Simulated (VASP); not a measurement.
# Fe (Im-3m) in VASP: further runs

The runs below take Fe through relaxation of cell and atoms, single point, with revPBE.

Everything below comes from runs of VASP 6.6.1. Logs are shortened: lines on timing, memory, paths and dates and some standing lists are left out, and cuts for length are marked.

**1. The cell of the first run**

It takes space group Im-3m (No. 229, cubic). The conventional cell has a = 2.866 Å, b = 2.866 Å, c = 2.866 Å, α = 90.00°, β = 90.00°, γ = 90.00°. Within 3.3 Å of Fe (site symmetry m-3m) lie 14 Fe at 2.48 to 2.87 Å.

**2. Relaxation of cell and atoms, revPBE**

File INCAR:

```
SYSTEM = Fe
  PREC = Accurate
  ENCUT = 600
  EDIFF = 1E-6
  ISMEAR = -1
  SIGMA = 0.1
  LREAL = .FALSE.
  LASPH = .TRUE.
  NELM = 60
  ALGO = Normal
  ISIF = 3
  LWAVE = .FALSE.
  LCHARG = .FALSE.
  GGA = RE
  IBRION = 2
  NSW = 80
  EDIFFG = -0.01
```

File KPOINTS:

```
regular mesh
0
G
  15 15 15
  0 0 0
```

File POSCAR:

```
Fe
1.0
   -1.4332500000      1.4332500000      1.4332500000
    1.4332500000     -1.4332500000      1.4332500000
    1.4332500000      1.4332500000     -1.4332500000
Fe
1
Direct
    0.0000000000      0.0000000000      0.0000000000
```

Potentials or basis: VASP PAW PBE potentials, release 64 (Fe).

On the command line:

```console
$ cat potpaw_PBE.64/Fe/POTCAR > POTCAR
$ mpirun -np 1 vasp_std > vasp.out
```

OUTCAR:

```text
SYSTEM = Fe
   PREC = Accurate
   ENCUT = 600
   EDIFF = 1E-6
   ISMEAR = -1
   LREAL = .FALSE.
   LASPH = .TRUE.
   NELM = 60
   ISIF = 3
   GGA = RE
   IBRION = 2
   NSW = 80
   EDIFFG = -0.01

 ion  position               nearest neighbor table
   1  0.000  0.000  0.000-

  LATTYP: Found a body centered cubic cell.
 ALAT       =     2.8665000000

  Lattice vectors:

 A1 = (  -1.4332500000,   1.4332500000,   1.4332500000)
 A2 = (   1.4332500000,  -1.4332500000,   1.4332500000)
 A3 = (   1.4332500000,   1.4332500000,  -1.4332500000)

Analysis of symmetry for initial positions (statically):
=====================================================================
 Subroutine PRICEL returns:
 Original cell was already a primitive cell.

 Routine SETGRP: Setting up the symmetry group for a
 body centered cubic supercell.

 Subroutine GETGRP returns: Found 48 space group operations
 (whereof 48 operations were pure point group operations)
 out of a pool of 48 trial point group operations.

The static configuration has the point symmetry O_h .

Analysis of symmetry for dynamics (positions and initial velocities):
=====================================================================
 Subroutine PRICEL returns:
 Original cell was already a primitive cell.

 Routine SETGRP: Setting up the symmetry group for a
 body centered cubic supercell.

 Subroutine GETGRP returns: Found 48 space group operations
 (whereof 48 operations were pure point group operations)
 out of a pool of 48 trial point group operations.

The dynamic configuration has the point symmetry O_h .

 Subroutine INISYM returns: Found 48 space group operations
 (whereof 48 operations are pure point group operations),
 and found     1 'primitive' translations

----------------------------------------------------------------------------------------

                                     Primitive cell

  volume of cell :      11.7768

  direct lattice vectors                    reciprocal lattice vectors
    -1.433250000  1.433250000  1.433250000     0.000000000  0.348857492  0.348857492
     1.433250000 -1.433250000  1.433250000     0.348857492  0.000000000  0.348857492
     1.433250000  1.433250000 -1.433250000     0.348857492  0.348857492  0.000000000

  length of vectors
     2.482461820  2.482461820  2.482461820     0.493358996  0.493358996  0.493358996

  position of ions in fractional coordinates (direct lattice)
     0.000000000  0.000000000  0.000000000

  ion indices of the primitive-cell ions
   primitive index   ion index
                 1           1

----------------------------------------------------------------------------------------

 KPOINTS: regular mesh

Automatic generation of k-mesh.
 Grid dimensions read from file:
 generate k-points for:   15   15   15

 Generating k-lattice:

  Cartesian coordinates                     Fractional coordinates (reciprocal lattice)
     0.000000000  0.023257166  0.023257166     0.066666667  0.000000000  0.000000000
     0.023257166  0.000000000  0.023257166     0.000000000  0.066666667  0.000000000
     0.023257166  0.023257166  0.000000000     0.000000000  0.000000000  0.066666667

  Length of vectors
     0.032890600  0.032890600  0.032890600

  Shift w.r.t. Gamma in fractional coordinates (k-lattice)
     0.000000000  0.000000000  0.000000000

 Subroutine IBZKPT returns following result:
 ===========================================

 Found    120 irreducible k-points:

 Following reciprocal coordinates:
            Coordinates               Weight
  0.000000  0.000000  0.000000      1.000000
  0.066667  0.000000  0.000000     12.000000
  0.133333  0.000000  0.000000     12.000000
  0.200000  0.000000  0.000000     12.000000
  0.266667  0.000000  0.000000     12.000000
  0.333333  0.000000  0.000000     12.000000
[... 16 lines left out ...]
  0.333333  0.200000  0.000000     48.000000
  0.400000  0.200000  0.000000     24.000000
 [... further k-points ...]
   k-points           NKPTS =    120   k-points in BZ     NKDIM =    120   number of bands    NBANDS=      8
   number of dos      NEDOS =    301   number of ions     NIONS =      1
   total plane-waves  NPLWV =   8000
   dimension x,y,z NGX =    20 NGY =   20 NGZ =   20
   dimension x,y,z NGXF=    40 NGYF=   40 NGZF=   40
   ions per type =               1
   NGX,Y,Z   is equivalent  to a cutoff of  13.39, 13.39, 13.39 a.u.
   NGXF,Y,Z  is equivalent  to a cutoff of  26.79, 26.79, 26.79 a.u.
 SYSTEM =  Fe
   PREC   = accura    normal or accurate (medium, high low for compatibility)
   ISTART =      0    job   : 0-new  1-cont  2-samecut
   ICHARG =      2    charge: 1-file 2-atom 10-const
   ISPIN  =      1    spin polarized calculation?
   LNONCOLLINEAR =      F non collinear calculations
   LSORBIT =      F    spin-orbit coupling
   LASPH  =      T    aspherical Exc in radial PAW
   ENCUT  =  600.0 eV  44.10 Ry    6.64 a.u.   4.96  4.96  4.96*2*pi/ulx,y,z
   NELM   =     60;   NELMIN=  2; NELMDL= -5     # of ELM steps
   EDIFF  = 0.1E-05   stopping-criterion for ELM
   LREAL  =      F    real-space projection
   EDIFFG = -.1E-01   stopping-criterion for IOM
   NSW    =     80    number of steps for IOM
   IBRION =      2    ionic relax: 0-MD 1-quasi-New 2-CG
   NFREE  =      1    steps in history (QN), initial steepest desc. (CG)
   ISIF   =      3    stress and relaxation
   ISYM   =      2    0-nonsym 1-usesym 2-fastsym
   POTIM  = 0.5000    time-step for ionic-motion
   TEBEG  =    0.0;   TEEND  =   0.0 temperature during run
   PSTRESS=    0.0 pullay stress
   NELECT =       8.0000    total number of electrons
   NUPDOWN=      -1.0000    fix difference up-down
   EMIN   =  10.00;   EMAX   =-10.00  energy-range for DOS
   EFERMI =   0.00;   METHOD = LEGACY
   ISMEAR =    -1;   SIGMA  =   0.10  broadening in eV -4-tet -1-fermi 0-gaus
   EFERMI_NEDOS =   21; number of points for ismear=-14 and -15
   IALGO  =     38    algorithm
   IMIX   =      4    mixing-type and parameters
     AMIX     =   0.40;   BMIX     =  1.00
     AMIX_MAG =   1.60;   BMIX_MAG =  1.00
  volume/ion in A,a.u.               =      11.78        79.47
  Fermi-wavevector in a.u.,A,eV,Ry     =   1.439117  2.719537 28.178465  2.071059
  Thomas-Fermi vector in A             =   2.558009
   LORBIT       =      0    0 simple, 1 ext, 2 COOP (PROOUT), +10 PAW based schemes
   GGA     = RE    functional components
   LHFCALC =     F    Hartree Fock is set to
   AEXX    =    0.0000 exact exchange contribution
   IVDW    =     0    specifies the selected vdW correction
   LEPSILON=     F    determine dielectric tensor
   LRPA    =     F    only Hartree local field effects (RPA)
 conjugate gradient relaxation of ions
 non-spin polarized calculation
  energy-cutoff  :      600.00
  volume of cell :       11.78
 maximum number of plane-waves:       406
   NGX =  9   NGY =  9   NGZ =  9

--------------------------------------- Ionic step        1  -------------------------------------------

 number of electron       7.9999997 magnetization

 Free energy of the ion-electron system (eV)
  ---------------------------------------------------
  ext. energy  EPLUGINS =         0.00000000
  ---------------------------------------------------
  free energy    TOTEN  =        -7.31253066 eV

  energy without entropy =       -7.19008923  energy(sigma->0) =       -7.25130995

------------------------ aborting loop because EDIFF is reached ----------------------------------------

  FORCE on cell =-STRESS in cart. coord.  units (eV):
  Direction    XX          YY          ZZ          XY          YZ          ZX
  --------------------------------------------------------------------------------------
  -------------------------------------------------------------------------------------
  Total       -1.4200560     -1.4200560     -1.4200560     -0.0000000      0.0000000     -0.0000000
  in kB     -193.1924762   -193.1924762   -193.1924762     -0.0000000      0.0000000     -0.0000000
  external PRESSURE =    -193.1924762 kB  Pullay stress =       0.0000000 kB

 VOLUME and BASIS-vectors are now :
 -----------------------------------------------------------------------------
  energy-cutoff  :      600.00
  volume of cell :       11.78
      direct lattice vectors                 reciprocal lattice vectors
    -1.433250000  1.433250000  1.433250000     0.000000000  0.348857492  0.348857492
     1.433250000 -1.433250000  1.433250000     0.348857492  0.000000000  0.348857492
     1.433250000  1.433250000 -1.433250000     0.348857492  0.348857492  0.000000000
[... 71 lines left out ...]
 POSITION                                       TOTAL-FORCE (eV/Angst)
 -----------------------------------------------------------------------------------
      0.00000     -0.00000      0.00000        -0.000000      0.000000      0.000000
 -----------------------------------------------------------------------------------
    total drift:                                0.000000     -0.000000     -0.000000

  FREE ENERGIE OF THE ION-ELECTRON SYSTEM (eV)
  ---------------------------------------------------
  free  energy   TOTEN  =        -7.3854409484 eV

  energy  without entropy=       -7.2781085893  energy(sigma->0) =       -7.33177477

--------------------------------------- Ionic step        4  -------------------------------------------

 number of electron       7.9999997 magnetization

 Free energy of the ion-electron system (eV)
  ---------------------------------------------------
  ext. energy  EPLUGINS =         0.00000000
  ---------------------------------------------------
  free energy    TOTEN  =        -7.38548833 eV

  energy without entropy =       -7.27845490  energy(sigma->0) =       -7.33197161

 E-fermi :   6.6232     XC(G=0): -13.4506

 val. band max:        6.6180826066   @ k =   0.3333   0.1333   0.0667
 cond. band min:       6.6340250176   @ k =   0.2000   0.1333   0.1333
 fundamental gap:      0.0159424111
 Fermi energy:         6.6231854515

 k-point     1 :       0.0000    0.0000    0.0000
  band No.  band energies     occupation
      1      -2.1615      2.00000
      2       4.8845      2.00000
      3       4.8845      2.00000
      4       4.8845      2.00000
      5       6.5857      1.18541
      6       6.5857      1.18540
      7      32.0614      0.00000
      8      32.0614      0.00000

 k-point     2 :       0.0667    0.0000    0.0000
  band No.  band energies     occupation
      1      -1.9680      2.00000
      2       4.8252      2.00000
      3       4.8772      2.00000
      4       4.9957      2.00000
      5       6.5241      1.45871
      6       6.5905      1.16217
      7      30.9770      0.00000
      8      31.8234      0.00000
[... 221 lines left out ...]
 k-point    23 :       0.3333    0.2000    0.0000
  band No.  band energies     occupation
      1       2.6294      2.00000
      2       3.7117      2.00000
      3       4.6149      2.00000
      4       6.4916      1.57703
      5       7.0093      0.04121
      6      10.2868      0.00000
      7      16.3502      0.00000
      8      20.4107      0.00000

 k-point    24 :       0.4000    0.2000    0.0000
  band No.  band energies     occupation
      1       2.6350      2.00000
      2       3.7011      2.00000
      3       4.7533      2.00000
      4       6.5395      1.39553
      5       7.0538      0.02662
      6      11.1097      0.00000
      7      15.1203      0.00000
      8      20.1993      0.00000

 [... further k-points ...]
[... 5 lines left out ...]
  --------------------------------------------------------------------------------------
  -------------------------------------------------------------------------------------
  Total       -0.0080083     -0.0080083     -0.0080083      0.0000000      0.0000000      0.0000000
  in kB       -1.2011205     -1.2011205     -1.2011205      0.0000000      0.0000000      0.0000000
  external PRESSURE =      -1.2011205 kB  Pullay stress =       0.0000000 kB

 VOLUME and BASIS-vectors are now :
 -----------------------------------------------------------------------------
  energy-cutoff  :      600.00
  volume of cell :       10.68
      direct lattice vectors                 reciprocal lattice vectors
    -1.387400876  1.387400876  1.387400876     0.000000000  0.360386107  0.360386107
     1.387400876 -1.387400876  1.387400876     0.360386107  0.000000000  0.360386107
     1.387400876  1.387400876 -1.387400876     0.360386107  0.360386107  0.000000000

 POSITION                                       TOTAL-FORCE (eV/Angst)
 -----------------------------------------------------------------------------------
      1.38740      1.38740     -1.38740        -0.000000     -0.000000     -0.000000
 -----------------------------------------------------------------------------------
    total drift:                               -0.000000     -0.000000      0.000000

  FREE ENERGIE OF THE ION-ELECTRON SYSTEM (eV)
  ---------------------------------------------------
  free  energy   TOTEN  =        -7.3854883304 eV

  energy  without entropy=       -7.2784548991  energy(sigma->0) =       -7.33197161

 reached required accuracy - stopping structural energy minimisation
```

It took 25 s on 1 thread of AMD EPYC 7R13 (Zen 3), shared host; peak memory 0.11 GiB.

Results:

```yaml
Free_energy: -7.3855 eV
Relaxed_volume: 10.68 Å³/atom
Relaxed_cell: a = 2.403 Å, b = 2.403 Å, c = 2.403 Å, α = 109.47°, β = 109.47°, γ = 109.47°
Space_group_after_relaxing_to_0.05_Å: Im-3m (No. 229)
Energy_gained_by_relaxing: 73.0 meV/atom
Ionic_steps: 4
Pressure_after_relaxing: -0.1 GPa
Band_gap_on_the_k_mesh: zero (band 4 reaches 7.55 eV, above the bottom of band 5 at 5.72 eV)
```

The path:
```
step  energy change (eV)  largest force (eV/Å)  pressure (GPa)  volume (Å³)
   1              0.0000                0.0000          -19.32        11.78
   2              0.0484                0.0000           37.47         9.52
   3             -0.0729                0.0000           -0.57        10.70
   4             -0.0730                0.0000           -0.12        10.68
```

Final structure:
```yaml
crystal:
  lattice:
    - [-1.38740, 1.38740, 1.38740]
    - [1.38740, -1.38740, 1.38740]
    - [1.38740, 1.38740, -1.38740]
  atoms:
    - { symbol: Fe, position: [0.00000, 0.00000, 0.00000] }
```

Caveat: the PAW data sets were made with another functional, which shifts forces and pressure a little; the run has no spin polarisation. Spin polarisation is off, so any magnetic state and its effect on volume and gap are missing.

(Continued in part 2 of 3.)
